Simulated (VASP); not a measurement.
# CsBr (Pm-3m) in VASP: further runs

The runs below take CsBr through single point, with PBE.

Everything below comes from runs of VASP 6.6.1. Logs are shortened: lines on timing, memory, paths and dates and some standing lists are left out, and cuts for length are marked.

### 1 The cell of the first run

Symmetry: Pm-3m, No. 221, cubic system. The conventional cell has a = 4.297 Å, b = 4.297 Å, c = 4.297 Å, α = 90.00°, β = 90.00°, γ = 90.00°. Within 4.9 Å of Cs (site symmetry m-3m) lie 8 Br at 3.72 Å and 6 Cs at 4.30 Å. Br (site symmetry m-3m) has 8 Cs at 3.72 Å and 6 Br at 4.30 Å within 4.9 Å.

### 2 Single point, PBE (volume scaled by 0.98)

The input, INCAR:

```
ALGO = Normal
EDIFF = 1E-6
ENCUT = 500
GGA = PE
GGA_COMPAT = False
ISIF = 2
ISMEAR = -1
LASPH = True
LCHARG = False
LREAL = False
LWAVE = False
NBANDS = 15
NELM = 120
PREC = Accurate
SIGMA = 0.05
```

The input, KPOINTS:

```
k-points
0
Gamma
  6 6 6
```

The input, POSCAR:

```
CsBr
1.0
    4.2965903236      0.0000000000      0.0000000000
    0.0000000000      4.2965903236      0.0000000000
    0.0000000000      0.0000000000      4.2965903236
Cs Br
1 1
Direct
    0.0000000000      0.0000000000      0.0000000000
    0.5000000000      0.5000000000      0.5000000000
```

Potentials or basis: VASP PAW PBE potentials, release 64 (Cs_sv, Br).

On the command line:

```bash
$ cat potpaw_PBE.64/Cs_sv/POTCAR potpaw_PBE.64/Br/POTCAR > POTCAR
$ mpirun -np 1 vasp_std > vasp.out
```

OUTCAR:

```text
EDIFF = 1E-6
   ENCUT = 500
   GGA = PE
   ISIF = 2
   ISMEAR = -1
   LASPH = True
   LREAL = False
   NELM = 120
   PREC = Accurate

 ion  position               nearest neighbor table
   1  0.000  0.000  0.000-
   2  0.500  0.500  0.500-

  LATTYP: Found a simple cubic cell.
 ALAT       =     4.2965903236

  Lattice vectors:

 A1 = (   4.2965903236,   0.0000000000,   0.0000000000)
 A2 = (   0.0000000000,   4.2965903236,   0.0000000000)
 A3 = (   0.0000000000,   0.0000000000,   4.2965903236)

Analysis of symmetry for initial positions (statically):
=====================================================================
 Subroutine PRICEL returns:
 Original cell was already a primitive cell.

 Routine SETGRP: Setting up the symmetry group for a
 simple cubic supercell.

 Subroutine GETGRP returns: Found 48 space group operations
 (whereof 48 operations were pure point group operations)
 out of a pool of 48 trial point group operations.

The static configuration has the point symmetry O_h .

Analysis of symmetry for dynamics (positions and initial velocities):
=====================================================================
 Subroutine PRICEL returns:
 Original cell was already a primitive cell.

 Routine SETGRP: Setting up the symmetry group for a
 simple cubic supercell.

 Subroutine GETGRP returns: Found 48 space group operations
 (whereof 48 operations were pure point group operations)
 out of a pool of 48 trial point group operations.

The dynamic configuration has the point symmetry O_h .

 Subroutine INISYM returns: Found 48 space group operations
 (whereof 48 operations are pure point group operations),
 and found     1 'primitive' translations

----------------------------------------------------------------------------------------

                                     Primitive cell

  volume of cell :      79.3180

  direct lattice vectors                    reciprocal lattice vectors
     4.296590324  0.000000000  0.000000000     0.232742692  0.000000000  0.000000000
     0.000000000  4.296590324  0.000000000     0.000000000  0.232742692  0.000000000
     0.000000000  0.000000000  4.296590324     0.000000000  0.000000000  0.232742692

  length of vectors
     4.296590324  4.296590324  4.296590324     0.232742692  0.232742692  0.232742692

  position of ions in fractional coordinates (direct lattice)
     0.000000000  0.000000000  0.000000000
     0.500000000  0.500000000  0.500000000

  ion indices of the primitive-cell ions
   primitive index   ion index
                 1           1
                 2           2

----------------------------------------------------------------------------------------

 KPOINTS: k-points

Automatic generation of k-mesh.
 Grid dimensions read from file:
 generate k-points for:    6    6    6

 Generating k-lattice:

  Cartesian coordinates                     Fractional coordinates (reciprocal lattice)
     0.038790449  0.000000000  0.000000000     0.166666667  0.000000000  0.000000000
     0.000000000  0.038790449  0.000000000     0.000000000  0.166666667  0.000000000
     0.000000000  0.000000000  0.038790449     0.000000000  0.000000000  0.166666667

  Length of vectors
     0.038790449  0.038790449  0.038790449

  Shift w.r.t. Gamma in fractional coordinates (k-lattice)
     0.000000000  0.000000000  0.000000000

 Subroutine IBZKPT returns following result:
 ===========================================

 Found     20 irreducible k-points:

 Following reciprocal coordinates:
            Coordinates               Weight
  0.000000  0.000000  0.000000      1.000000
  0.166667  0.000000  0.000000      6.000000
  0.333333  0.000000  0.000000      6.000000
  0.500000  0.000000  0.000000      3.000000
  0.166667  0.166667  0.000000     12.000000
  0.333333  0.166667  0.000000     24.000000
[... 12 lines left out ...]
  0.500000  0.500000  0.333333      6.000000
  0.500000  0.500000  0.500000      1.000000
   k-points           NKPTS =     20   k-points in BZ     NKDIM =     20   number of bands    NBANDS=     15
   number of dos      NEDOS =    301   number of ions     NIONS =      2
   total plane-waves  NPLWV =  32768
   dimension x,y,z NGX =    32 NGY =   32 NGZ =   32
   dimension x,y,z NGXF=    64 NGYF=   64 NGZF=   64
   ions per type =               1   1
   NGX,Y,Z   is equivalent  to a cutoff of  12.38, 12.38, 12.38 a.u.
   NGXF,Y,Z  is equivalent  to a cutoff of  24.76, 24.76, 24.76 a.u.
 SYSTEM =  unknown system
   PREC   = accura    normal or accurate (medium, high low for compatibility)
   ISTART =      0    job   : 0-new  1-cont  2-samecut
   ICHARG =      2    charge: 1-file 2-atom 10-const
   ISPIN  =      1    spin polarized calculation?
   LNONCOLLINEAR =      F non collinear calculations
   LSORBIT =      F    spin-orbit coupling
   LASPH  =      T    aspherical Exc in radial PAW
   ENCUT  =  500.0 eV  36.75 Ry    6.06 a.u.   7.83  7.83  7.83*2*pi/ulx,y,z
   NELM   =    120;   NELMIN=  2; NELMDL= -5     # of ELM steps
   EDIFF  = 0.1E-05   stopping-criterion for ELM
   LREAL  =      F    real-space projection
   EDIFFG = 0.1E-04   stopping-criterion for IOM
   NSW    =      0    number of steps for IOM
   IBRION =     -1    ionic relax: 0-MD 1-quasi-New 2-CG
   NFREE  =      0    steps in history (QN), initial steepest desc. (CG)
   ISIF   =      2    stress and relaxation
   ISYM   =      2    0-nonsym 1-usesym 2-fastsym
   POTIM  = 0.5000    time-step for ionic-motion
   TEBEG  =    0.0;   TEEND  =   0.0 temperature during run
   PSTRESS=    0.0 pullay stress
   NELECT =      16.0000    total number of electrons
   NUPDOWN=      -1.0000    fix difference up-down
   EMIN   =  10.00;   EMAX   =-10.00  energy-range for DOS
   EFERMI =   0.00;   METHOD = LEGACY
   ISMEAR =    -1;   SIGMA  =   0.05  broadening in eV -4-tet -1-fermi 0-gaus
   EFERMI_NEDOS =   21; number of points for ismear=-14 and -15
   IALGO  =     38    algorithm
   IMIX   =      4    mixing-type and parameters
     AMIX     =   0.40;   BMIX     =  1.00
     AMIX_MAG =   1.60;   BMIX_MAG =  1.00
  volume/ion in A,a.u.               =      39.66       267.63
  Fermi-wavevector in a.u.,A,eV,Ry     =   0.960117  1.814358 12.542189  0.921825
  Thomas-Fermi vector in A             =   2.089373
   LORBIT       =      0    0 simple, 1 ext, 2 COOP (PROOUT), +10 PAW based schemes
   GGA     = PE    functional components
   LHFCALC =     F    Hartree Fock is set to
   AEXX    =    0.0000 exact exchange contribution
   IVDW    =     0    specifies the selected vdW correction
   LEPSILON=     F    determine dielectric tensor
   LRPA    =     F    only Hartree local field effects (RPA)
 non-spin polarized calculation
  energy-cutoff  :      500.00
  volume of cell :       79.32
 maximum number of plane-waves:      2040
 NGX is ok and might be reduce to    32
   NGX = 15   NGY = 15   NGZ = 15

 number of electron      15.9999999 magnetization

 Free energy of the ion-electron system (eV)
  ---------------------------------------------------
  ext. energy  EPLUGINS =         0.00000000
  ---------------------------------------------------
  free energy    TOTEN  =        -6.00833906 eV

  energy without entropy =       -6.00833906  energy(sigma->0) =       -6.00833906

 E-fermi :   0.8442     XC(G=0):  -8.0415

 val. band max:       -0.3345653399   @ k =   0.5000   0.5000   0.0000
 cond. band min:       4.1544428085   @ k =   0.0000   0.0000   0.0000
 fundamental gap:      4.4890081484
 Fermi energy:         0.8441917289

 k-point     1 :       0.0000    0.0000    0.0000
  band No.  band energies     occupation
      1     -20.1220      2.00000
      2     -12.6932      2.00000
      3      -6.7182      2.00000
      4      -6.7182      2.00000
      5      -6.7182      2.00000
      6      -0.3367      2.00000
      7      -0.3367      2.00000
      8      -0.3367      2.00000
      9       4.1544      0.00000
     10       4.5867      0.00000
     11       4.5867      0.00000
     12       8.7654      0.00000
     13       8.7654      0.00000
     14       8.7654      0.00000
     15      11.7292      0.00000

 k-point     2 :       0.1667    0.0000    0.0000
  band No.  band energies     occupation
      1     -20.1091      2.00000
      2     -12.6964      2.00000
      3      -6.8219      2.00000
      4      -6.6929      2.00000
      5      -6.6929      2.00000
      6      -0.7425      2.00000
      7      -0.3866      2.00000
      8      -0.3866      2.00000
      9       4.7633      0.00000
     10       4.8037      0.00000
     11       5.1886      0.00000
     12       8.6200      0.00000
     13       8.6200      0.00000
     14       8.9057      0.00000
     15      10.3680      0.00000

 k-point     3 :       0.3333    0.0000    0.0000
  band No.  band energies     occupation
      1     -20.0831      2.00000
      2     -12.7045      2.00000
      3      -7.0099      2.00000
      4      -6.6411      2.00000
      5      -6.6411      2.00000
      6      -1.3793      2.00000
      7      -0.4897      2.00000
      8      -0.4897      2.00000
      9       5.2306      0.00000
     10       6.1346      0.00000
     11       6.5568      0.00000
     12       8.4991      0.00000
     13       8.4991      0.00000
     14       8.7530      0.00000
     15       9.2505      0.00000
[... 271 lines left out ...]
 k-point    19 :       0.5000    0.5000    0.3333
  band No.  band energies     occupation
      1     -19.9937      2.00000
      2     -12.5357      2.00000
      3      -7.1625      2.00000
      4      -7.1625      2.00000
      5      -6.9832      2.00000
      6      -1.3538      2.00000
      7      -1.3538      2.00000
      8      -1.2568      2.00000
      9       7.2100      0.00000
     10       7.3163      0.00000
     11       7.4852      0.00000
     12       7.4852      0.00000
     13       9.4830      0.00000
     14       9.4830      0.00000
     15      10.9146      0.00000

 k-point    20 :       0.5000    0.5000    0.5000
  band No.  band energies     occupation
      1     -19.9831      2.00000
      2     -12.5163      2.00000
      3      -7.1153      2.00000
      4      -7.1153      2.00000
      5      -7.1153      2.00000
      6      -1.4987      2.00000
      7      -1.4987      2.00000
      8      -1.4987      2.00000
      9       7.9573      0.00000
     10       7.9573      0.00000
     11       7.9573      0.00000
     12       8.8091      0.00000
     13       8.8091      0.00000
     14       8.8091      0.00000
     15      10.9659      0.00000

------------------------ aborting loop because EDIFF is reached ----------------------------------------

  FORCE on cell =-STRESS in cart. coord.  units (eV):
  Direction    XX          YY          ZZ          XY          YZ          ZX
  --------------------------------------------------------------------------------------
  -------------------------------------------------------------------------------------
  Total        0.4810336      0.4810336      0.4810336     -0.0000000     -0.0000000      0.0000000
  in kB        9.7165953      9.7165953      9.7165953     -0.0000000     -0.0000000      0.0000000
  external PRESSURE =       9.7165953 kB  Pullay stress =       0.0000000 kB

 VOLUME and BASIS-vectors are now :
 -----------------------------------------------------------------------------
  energy-cutoff  :      500.00
  volume of cell :       79.32
      direct lattice vectors                 reciprocal lattice vectors
     4.296590324  0.000000000  0.000000000     0.232742692  0.000000000  0.000000000
     0.000000000  4.296590324  0.000000000     0.000000000  0.232742692  0.000000000
     0.000000000  0.000000000  4.296590324     0.000000000  0.000000000  0.232742692

 POSITION                                       TOTAL-FORCE (eV/Angst)
 -----------------------------------------------------------------------------------
      0.00000      0.00000      0.00000         0.000000      0.000000      0.000000
      2.14830      2.14830      2.14830         0.000000      0.000000      0.000000
 -----------------------------------------------------------------------------------
    total drift:                                0.000000      0.000000     -0.000000

  FREE ENERGIE OF THE ION-ELECTRON SYSTEM (eV)
  ---------------------------------------------------
  free  energy   TOTEN  =        -6.0083390573 eV

  energy  without entropy=       -6.0083390573  energy(sigma->0) =       -6.00833906
```

Wall time 11 s (1 thread of AMD EPYC 9R14 (Zen 4), shared host); peak memory 0.15 GiB.

What came out:

```yaml
Free_energy: -6.0083 eV
Pressure: 1.0 GPa
Band_gap_on_the_k_mesh: 4.49 eV, indirect (the least direct gap lies 2.1 meV higher)
```

Caveat: the cell differs from its parent crystal (volume scaled by 0.98); spin-orbit coupling is left out, which moves the levels of the heavy elements.

### 3 Single point, PBE

This run uses another cell than the first one, of 40.47 Å³/atom, 1.020 times its volume.

The input, INCAR:

```
SYSTEM = CsBr
PREC = Accurate
ENCUT = 500
EDIFF = 1E-6
ISMEAR = -1
SIGMA = 0.05
LREAL = .False.
LASPH = .True.
NELM = 120
ALGO = Normal
ISIF = 2
LWAVE = .False.
LCHARG = .False.
GGA = PE
NBANDS = 15
GGA_COMPAT = .False.
```

The input, KPOINTS:

```
regular mesh
0
Gamma
  6 6 6
  0 0 0
```

The input, POSCAR:

```
CsBr
1.0
    4.3256222200      0.0000000000      0.0000000000
    0.0000000000      4.3256222200      0.0000000000
    0.0000000000      0.0000000000      4.3256222200
Cs Br
1 1
Direct
    0.0000000000      0.0000000000      0.0000000000
    0.5000000000      0.5000000000      0.5000000000
```

Potentials or basis: VASP PAW PBE potentials, release 64 (Cs_sv, Br).

On the command line:

```bash
$ cat potpaw_PBE.64/Cs_sv/POTCAR potpaw_PBE.64/Br/POTCAR > POTCAR
$ mpirun -np 1 vasp_std > vasp.out
```

It took 10 s on 1 thread of AMD EPYC 9R14 (Zen 4), shared host; peak memory 0.15 GiB.

The run converged. Its results:

```yaml
Free_energy: -6.0166 eV
Pressure: 0.7 GPa
Band_gap_on_the_k_mesh: 4.41 eV, indirect (least direct gap 4.42 eV)
```

Levels at points of the mesh, in eV from the valence-band top:
| k point | band 5 | band 6 | band 7 | band 8 | band 9 | band 10 | band 11 | band 12 |
| --- | --- | --- | --- | --- | --- | --- | --- | --- |
| (0.00, 0.00, 0.00) | -6.43 | -0.01 | -0.01 | -0.01 | 4.41 | 4.94 | 4.94 | 9.03 |
| (0.50, 0.00, 0.00) | -6.33 | -1.27 | -0.20 | -0.20 | 5.91 | 7.17 | 7.61 | 8.33 |
| (0.50, 0.50, 0.00) | -6.27 | -0.57 | -0.57 | 0.00 | 5.24 | 5.48 | 7.20 | 7.20 |
| (0.50, 0.50, 0.50) | -6.80 | -1.12 | -1.12 | -1.12 | 8.19 | 8.19 | 8.19 | 9.04 |

Caveat: spin-orbit coupling is left out, which moves the levels of the heavy elements.
